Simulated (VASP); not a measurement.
Wanted: the native input for a VASP 6.6.1 run.

* Task: single point
* Functional: PBE
* Potentials or basis: VASP PAW PBE potentials, release 64 (Si, O)
* Cutoff: 520 eV
* k mesh: 6 × 6 × 4
* Occupations: fermi-dirac, width 0.05 eV
* Spin: no spin polarisation
* Dipole correction: no
* Further INCAR settings: ALGO = Normal; EDIFF = 1e-06; NBANDS = 44

The structure of SiO2 lies in POSCAR:

```
SiO2
1.0
    5.0830990960      0.0000000000      0.0000000000
    0.0000000000      5.0830990960      0.0000000000
    0.0000000000      0.0000000000      7.0982125789
Si O
4 8
Direct
    0.7939647573      0.7939647573      0.5000000000
    0.7060352427      0.2939647573      0.2500000000
    0.2939647573      0.7060352427      0.7500000000
    0.2060352427      0.2060352427      0.0000000000
    0.7588606004      0.0936650428      0.4243294357
    0.9063349572      0.2411393996      0.0756705643
    0.0936650428      0.7588606004      0.5756705643
    0.2588606004      0.4063349572      0.8256705643
    0.2411393996      0.9063349572      0.9243294357
    0.7411393996      0.5936650428      0.3256705643
    0.4063349572      0.2588606004      0.1743294357
    0.5936650428      0.7411393996      0.6743294357
```

One way to write it, as run:

INCAR

```
SYSTEM = SiO2
ALGO = Normal
EDIFF = 1E-6
ENCUT = 520
GGA = PE
ISIF = 2
ISMEAR = -1
LASPH = .TRUE.
LCHARG = .FALSE.
LREAL = .FALSE.
LWAVE = .FALSE.
NBANDS = 44
NELM = 80
PREC = Accurate
SIGMA = 0.05
```

KPOINTS

```
k-points
0
G
  6 6 4
  0 0 0
```

Potentials or basis: VASP PAW PBE potentials, release 64 (Si, O).

Command:

```bash
$ cat potpaw_PBE.64/Si/POTCAR potpaw_PBE.64/O/POTCAR > POTCAR
$ mpirun -np 1 vasp_std > vasp.out
```

It gave:

The pressure is 0.1 GPa, the largest force is 0.022 eV/Å and the band gap on the k mesh is 5.51 eV.

Wall time 4.2 min on 1 thread of Intel(R) Xeon(R) Platinum 8488C (Sapphire Rapids), on a shared host, peak memory 0.37 GiB.
